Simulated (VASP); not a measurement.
# Si2C in VASP: a series of runs, part 2 of 2

VASP 6.6.1.

## (3) Single point, PBE, collinear spin

Contents of INCAR:

```
SYSTEM = Si2C
PREC = Accurate ; ENCUT = 520
EDIFF = 1E-6 ; ISMEAR = 0
SIGMA = 0.1 ; LREAL = .False.
LASPH = .True. ; NELM = 150
ALGO = Normal ; ISIF = 2
LWAVE = .False. ; LCHARG = .False.
ISPIN = 2 ; MAGMOM = 0 0 1
LORBIT = 11 ; GGA = PE
NBANDS = 17
```

Contents of KPOINTS:

```
Automatic mesh
0
Gamma
  6 6 6
  0 0 0
```

Contents of POSCAR:

```
Si2C
1.0
    0.0000000000      2.0057989994      4.3926718630
    1.8207820814      0.0000000000      4.3926718630
    1.8207820814      2.0057989994      0.0000000000
Si C
2 1
Direct
    0.1347404060      0.1347404060      0.8652595940
    0.8652595940      0.8652595940      0.1347404060
    0.5000000000      0.5000000000      0.5000000000
```

Potentials or basis: VASP PAW PBE potentials, release 64 (Si, C).

Started as:

```
$ cat potpaw_PBE.64/Si/POTCAR potpaw_PBE.64/C/POTCAR > POTCAR
$ mpirun -np 1 vasp_std > vasp.out
```

OUTCAR:

```text
SYSTEM = Si2C
   PREC = Accurate
   ENCUT = 520
   EDIFF = 1E-6
   ISMEAR = 0
   LREAL = .False.
   LASPH = .True.
   NELM = 150
   ISIF = 2
   ISPIN = 2
   LORBIT = 11
   GGA = PE

 ion  position               nearest neighbor table
   1  0.135  0.135  0.865-   3 2.17   3 2.17   3 2.33   3 2.33   2 2.37   2 2.72   2 2.72   2 2.85
                             2 2.85
   2  0.865  0.865  0.135-   3 2.17   3 2.17   3 2.33   3 2.33   1 2.37   1 2.72   1 2.72   1 2.85
                             1 2.85
   3  0.500  0.500  0.500-   1 2.17   1 2.17   2 2.17   2 2.17   2 2.33   1 2.33   1 2.33   2 2.33

  LATTYP: Found a face centered orthorhombic cell.
 ALAT       =     3.6415641628
 B/A-ratio  =     1.1016139822
 C/A-ratio  =     2.4125192728

  Lattice vectors:

 A1 = (   0.0000000000,   2.0057989994,   4.3926718630)
 A2 = (   1.8207820814,   0.0000000000,   4.3926718630)
 A3 = (   1.8207820814,   2.0057989994,   0.0000000000)

Analysis of symmetry for initial positions (statically):
[... 1167 lines left out ...]

  FORCE on cell =-STRESS in cart. coord.  units (eV):
  Direction    XX          YY          ZZ          XY          YZ          ZX
  --------------------------------------------------------------------------------------
  -------------------------------------------------------------------------------------
  Total       -0.5018634      0.4479785      0.3371120     -0.0000000      0.0000000      0.0000000
  in kB      -25.0606309     22.3698771     16.8337412     -0.0000000      0.0000000      0.0000000
  external PRESSURE =       4.7143291 kB  Pullay stress =       0.0000000 kB

 VOLUME and BASIS-vectors are now :
 -----------------------------------------------------------------------------
  energy-cutoff  :      520.00
  volume of cell :       32.09
      direct lattice vectors                 reciprocal lattice vectors
     0.000000000  2.005798999  4.392671863    -0.274607272  0.249277221  0.113825939
     1.820782081  0.000000000  4.392671863     0.274607272 -0.249277221  0.113825939
     1.820782081  2.005798999  0.000000000     0.274607272  0.249277221 -0.113825939

 POSITION                                       TOTAL-FORCE (eV/Angst)
 -----------------------------------------------------------------------------------
      1.82078      2.00580      1.18374         0.000000      0.000000     -0.049760
      1.82078      2.00580      7.60160         0.000000      0.000000      0.049760
      1.82078      2.00580      4.39267         0.000000     -0.000000      0.000000
 -----------------------------------------------------------------------------------
    total drift:                                0.000000      0.000000      0.000000

  FREE ENERGIE OF THE ION-ELECTRON SYSTEM (eV)
  ---------------------------------------------------
  free  energy   TOTEN  =       -16.4420967166 eV

  energy  without entropy=      -16.4365942196  energy(sigma->0) =      -16.43934547

 total charge

# of ion       s       p       d       tot
------------------------------------------
    1        0.797   0.729   0.000   1.526
    2        0.797   0.729   0.000   1.526
    3        0.892   1.411   0.000   2.304
--------------------------------------------------
tot          2.486   2.869   0.000   5.356

 magnetization (x)

# of ion       s       p       d       tot
------------------------------------------
    1       -0.000  -0.000   0.000  -0.000
    2       -0.000  -0.000   0.000  -0.000
    3        0.000   0.000   0.000   0.000
--------------------------------------------------
tot          0.000   0.000   0.000   0.000
```

OSZICAR:

```text
N       E                     dE             d eps       ncg     rms          rms(c)
DAV:   1     0.134078614566E+02    0.13408E+02   -0.48921E+03  3128   0.592E+02
DAV:   2    -0.161068106206E+02   -0.29515E+02   -0.27319E+02  4294   0.109E+02
DAV:   3    -0.171880330913E+02   -0.10812E+01   -0.10687E+01  3820   0.166E+01
DAV:   4    -0.171916783002E+02   -0.36452E-02   -0.36445E-02  4179   0.122E+00
DAV:   5    -0.171916925562E+02   -0.14256E-04   -0.14256E-04  3903   0.716E-02    0.758E+00
DAV:   6    -0.164956863126E+02    0.69601E+00   -0.37370E+00  3410   0.887E+00    0.338E+00
DAV:   7    -0.164532104397E+02    0.42476E-01   -0.36643E-01  3484   0.308E+00    0.195E+00
DAV:   8    -0.164426564784E+02    0.10554E-01   -0.37049E-02  3792   0.101E+00    0.467E-01
DAV:   9    -0.164420675233E+02    0.58896E-03   -0.37412E-03  3793   0.323E-01    0.195E-01
DAV:  10    -0.164420831178E+02   -0.15595E-04   -0.14876E-04  3948   0.749E-02    0.118E-01
DAV:  11    -0.164421020423E+02   -0.18925E-04   -0.38126E-05  3709   0.387E-02    0.314E-02
DAV:  12    -0.164420963112E+02    0.57311E-05   -0.24808E-05  3696   0.268E-02    0.821E-03
DAV:  13    -0.164420967166E+02   -0.40545E-06   -0.14672E-06  3069   0.688E-03
   1 F= -.16442097E+02 E0= -.16439345E+02  d E =-.550250E-02  mag=     0.0003
```

stdout:

```text
POSCAR found type information on POSCAR SiC
 POSCAR found :  2 types and       3 ions
 scaLAPACK will be used
 LDA part: xc-table for (Slater+PW92), standard interpolation
 POSCAR, INCAR and KPOINTS ok, starting setup
 FFT: planning ... GRIDC
 FFT: planning ... GRID_SOFT
 FFT: planning ... GRID
 WAVECAR not read
 entering main loop
```

Wall time 31 s (1 thread of AMD EPYC 9R45 (Zen 5), shared host); peak memory 0.16 GiB.

What came out:

```
Free energy                                           : -16.4421 eV
Pressure                                              : 0.5 GPa
Largest force                                         : 0.050 eV/Å
Band gap on the k mesh                                : zero (filled and empty bands overlap)
Net moment                                            : 0.00 μB per cell
Valence electrons inside the program's atomic spheres : Si 1.53; C 2.30
```

Forces in eV/Å, atoms in the order of the input:
```
Si   0.000  0.000 -0.050
Si   0.000  0.000  0.050
C    0.000  0.000  0.000
```

Stress tensor (GPa, compression positive):
```
-2.51  0.00  0.00
 0.00  2.24  0.00
 0.00  0.00  1.68
```

Levels at points of the mesh, in eV from the Fermi level:
Spin up:
| k point | band 2 | band 3 | band 4 | band 5 | band 6 | band 7 | band 8 | band 9 | band 10 | band 11 |
| --- | --- | --- | --- | --- | --- | --- | --- | --- | --- | --- |
| (0.00, 0.00, 0.00) | -9.23 | -9.15 | -1.89 | -0.40 | 2.11 | 4.52 | 4.72 | 5.46 | 6.01 | 6.26 |
| (0.50, 0.00, 0.00) | -11.70 | -7.48 | -7.00 | -1.92 | 0.31 | 0.52 | 5.41 | 6.35 | 6.66 | 8.33 |
| (0.50, 0.50, 0.00) | -13.30 | -2.14 | -2.09 | -0.62 | 0.08 | 2.18 | 4.32 | 6.82 | 7.31 | 8.45 |
| (0.50, 0.00, 0.50) | -8.26 | -6.93 | -5.42 | -3.14 | -3.05 | -0.95 | -0.75 | -0.53 | -0.20 | 7.80 |
| (0.00, 0.50, 0.50) | -7.59 | -7.45 | -5.65 | -4.84 | -4.42 | 0.14 | 0.46 | 1.11 | 1.33 | 6.64 |
Spin down:
```tsv
k point	band 3	band 4	band 5	band 6	band 7	band 8	band 9	band 10
(0.00, 0.00, 0.00)	-9.15	-1.89	-0.40	2.11	4.52	4.72	5.46	6.01
(0.50, 0.00, 0.00)	-7.48	-7.00	-1.92	0.31	0.53	5.41	6.35	6.66
(0.50, 0.50, 0.00)	-2.14	-2.08	-0.62	0.08	2.18	4.32	6.82	7.31
(0.50, 0.00, 0.50)	-6.93	-5.42	-3.14	-3.05	-0.95	-0.75	-0.53	-0.20
(0.00, 0.50, 0.50)	-7.45	-5.65	-4.84	-4.42	0.14	0.46	1.11	1.33
```

Caveat: the k points lie up to 0.41 Å⁻¹ apart, too coarse for converged energies and pressures of a metal.

## (4) Single point, PBE

Contents of INCAR:

```
SYSTEM = Si2C
PREC     = Accurate       ! precision mode
ENCUT    = 520            ! plane-wave cutoff, eV
EDIFF    = 1E-6           ! SCF threshold, eV
ISMEAR   = 0              ! smearing method
SIGMA    = 0.1            ! smearing width, eV
LREAL    = .False.        ! projectors in reciprocal space
LASPH    = .True.         ! aspherical terms in the spheres
NELM     = 80             ! most SCF steps
ALGO     = Normal         ! electronic algorithm
ISIF     = 2              ! what is computed and relaxed
LWAVE    = .False.        ! write WAVECAR
LCHARG   = .True.         ! write CHGCAR
GGA      = PE             ! functional
LELF     = .True.         ! ELF
LVHAR    = .True.       
NBANDS   = 13             ! bands
```

Contents of KPOINTS:

```
regular mesh
0
Gamma
  18 18 18
  0 0 0
```

Contents of POSCAR:

```
Si2C
1.0
    0.0000000000      3.0539329771      4.5651432507
    1.4169405214      0.0000000000      4.5651432507
    1.4169405214      3.0539329771      0.0000000000
Si C
2 1
Direct
    0.1389510420      0.1389510420      0.8610489580
    0.8610489580      0.8610489580      0.1389510420
    0.5000000000      0.5000000000      0.5000000000
```

Started as:

```
$ cat potpaw_PBE.64/Si/POTCAR potpaw_PBE.64/C/POTCAR > POTCAR
$ mpirun -np 1 vasp_std > vasp.out
```

It took 5.8 min on 1 thread of AMD EPYC 9R45 (Zen 5), shared host; peak memory 0.47 GiB.

It converged, with:

| Item | Value |
| --- | --- |
| Free energy | -17.7309 eV |
| Pressure | 0.0 GPa |
| Largest force | 0.017 eV/Å |
| Band gap on the k mesh | zero (bands 6 and 7 overlap by 5.24 eV) |

Forces in eV/Å, atoms in the order of the input:
```
Si   0.000  0.000 -0.017
Si   0.000  0.000  0.017
C    0.000  0.000  0.000
```

Stress tensor (GPa, compression positive):
```
 0.06  0.00  0.00
 0.00 -0.01  0.00
 0.00  0.00 -0.19
```

Levels at points of the mesh, in eV from the Fermi level:
| k point | band 3 | band 4 | band 5 | band 6 | band 7 | band 8 | band 9 | band 10 |
| --- | --- | --- | --- | --- | --- | --- | --- | --- |
| (0.00, 0.00, 0.00) | -8.81 | -2.73 | -2.15 | 2.70 | 3.66 | 4.37 | 4.95 | 5.79 |
| (0.50, 0.00, 0.00) | -7.26 | -5.77 | -2.55 | -1.58 | -0.15 | 1.09 | 2.05 | 5.24 |
| (0.50, 0.50, 0.00) | -3.12 | -2.82 | -1.82 | 0.00 | 2.32 | 3.92 | 4.61 | 6.86 |
| (0.50, 0.00, 0.50) | -7.65 | -7.26 | -3.12 | -0.99 | -0.76 | 3.76 | 3.82 | 5.21 |
| (0.00, 0.50, 0.50) | -6.68 | -5.08 | -3.24 | -2.32 | 2.56 | 3.31 | 5.19 | 5.74 |

## (5) Relaxation of cell and atoms, PBE

Contents of INCAR:

```
SYSTEM = Si2C
  ALGO = Normal
  EDIFF = 1E-7
  EDIFFG = -0.01
  ENCUT = 800
  GGA = PE
  GGA_COMPAT = .False.
  IBRION = 2
  ISIF = 3
  ISMEAR = 0
  KPAR = 8
  LASPH = .True.
  LCHARG = .False.
  LREAL = .False.
  LWAVE = .False.
  NELM = 120
  NELMIN = 4
  NSW = 100
  PREC = Accurate
  SIGMA = 0.1
```

Contents of KPOINTS:

```
k-points
0
Gamma
  18 18 18
  0 0 0
```

Contents of POSCAR:

```
Si2C
1.0
    0.0000000000      2.0057989994      4.3926718630
    1.8207820814      0.0000000000      4.3926718630
    1.8207820814      2.0057989994      0.0000000000
Si C
2 1
Direct
    0.1347404060      0.1347404060      0.8652595940
    0.8652595940      0.8652595940      0.1347404060
    0.5000000000      0.5000000000      0.5000000000
```

Started as:

```
$ cat potpaw_PBE.64/Si/POTCAR potpaw_PBE.64/C/POTCAR > POTCAR
$ mpirun -np 8 vasp_std > vasp.out
```

Run time: 51 min. Hardware: 8 MPI ranks of Intel Xeon Platinum 8175M at 2.50GHz (Skylake/Cascade Lake), shared host; peak memory 0.73 GiB.

The run converged. Its results:

```yaml
Free_energy: -17.7250 eV
Relaxed_volume: 13.07 Å³/atom
Relaxed_cell: a = 5.478 Å, b = 4.779 Å, c = 3.345 Å, α = 82.78°, β = 59.93°, γ = 37.29°
Space_group_after_relaxing_to_0.1_Å: Fmmm (No. 69)
Pressure_after_relaxing: 0.0 GPa
Largest_force_after_relaxing: 0.005 eV/Å
Band_gap_on_the_k_mesh: zero (bands 6 and 7 overlap by 5.32 eV)
```

Forces in eV/Å, atoms in the order of the input:
```
Si   0.000  0.000  0.005
Si   0.000  0.000 -0.005
C    0.000  0.000  0.000
```

Final structure:
```
CELL_PARAMETERS angstrom
0.00000 3.03032 4.56378
1.41726 0.00000 4.56378
1.41726 3.03032 0.00000
ATOMIC_POSITIONS crystal
Si 0.13889 0.13889 0.86111
Si 0.86111 0.86111 0.13889
C 0.50000 0.50000 0.50000
```

Levels at points of the mesh, in eV from the Fermi level:
```
           k point  band 2  band 3  band 4  band 5  band 6  band 7  band 8  band 9  band 10
(0.00, 0.00, 0.00)   -8.94   -8.84   -2.74   -2.05    2.76    3.67    4.48    4.97     6.17
(0.50, 0.00, 0.00)  -10.73   -7.27   -5.78   -2.57   -1.57   -0.14    1.09    2.08     5.27
(0.50, 0.50, 0.00)  -12.49   -3.13   -2.82   -1.73   -0.02    2.48    3.94    4.69     6.88
(0.50, 0.00, 0.50)   -7.74   -7.62   -7.22   -3.14   -1.02   -0.81    3.72    3.78     5.21
(0.00, 0.50, 0.50)  -10.74   -6.73   -5.13   -3.27   -2.29    2.60    3.29    5.18     5.71
```

Caveat: the volume moved by over 15 % at a fixed basis, so the end points are rough.

## (6) Overview

| task | spin | cell | k mesh | cutoff (eV) | second try | gap on the mesh (eV) | pressure (GPa) | largest force (eV/Å) |
| --- | --- | --- | --- | --- | --- | --- | --- | --- |
| single point | off | a = 4.755, b = 4.755, c = 4.012 Å, angles 90.0, 90.0, 45.0°, 6 atoms, atomic positions A | 6 × 6 × 4 | 520 | - | none | 0.1 | - |
| single point | collinear | a = 4.829, b = 4.755, c = 2.709 Å, angles 75.1, 72.1, 32.8°, 3 atoms, atomic positions B | 6 × 6 × 6 | 520 | - | none | 0.5 | 0.05 |
| single point | off | a = 5.492, b = 4.780, c = 3.367 Å, angles 82.8, 59.7, 37.5°, 3 atoms, atomic positions C | 18 × 18 × 18 | 520 | - | none | 0.0 | 0.02 |
| relaxation of cell and atoms | off | relaxed from a = 4.829, b = 4.755, c = 2.709 Å, angles 75.1, 72.1, 32.8°, 3 atoms, atomic positions B | 18 × 18 × 18 | 800 | timeout | none | 0.0 | - |

Alike in all rows: level PBE; potentials or basis VASP PAW PBE potentials, release 64 (Si, C); smearing gaussian 0.1 eV.

Caveats: some runs use coarse meshes; the volume moved by over 15 % at a fixed basis, so the end points are rough (at least some runs).

Total energies depend on the potentials used, so only differences within one code and one set of settings carry meaning.
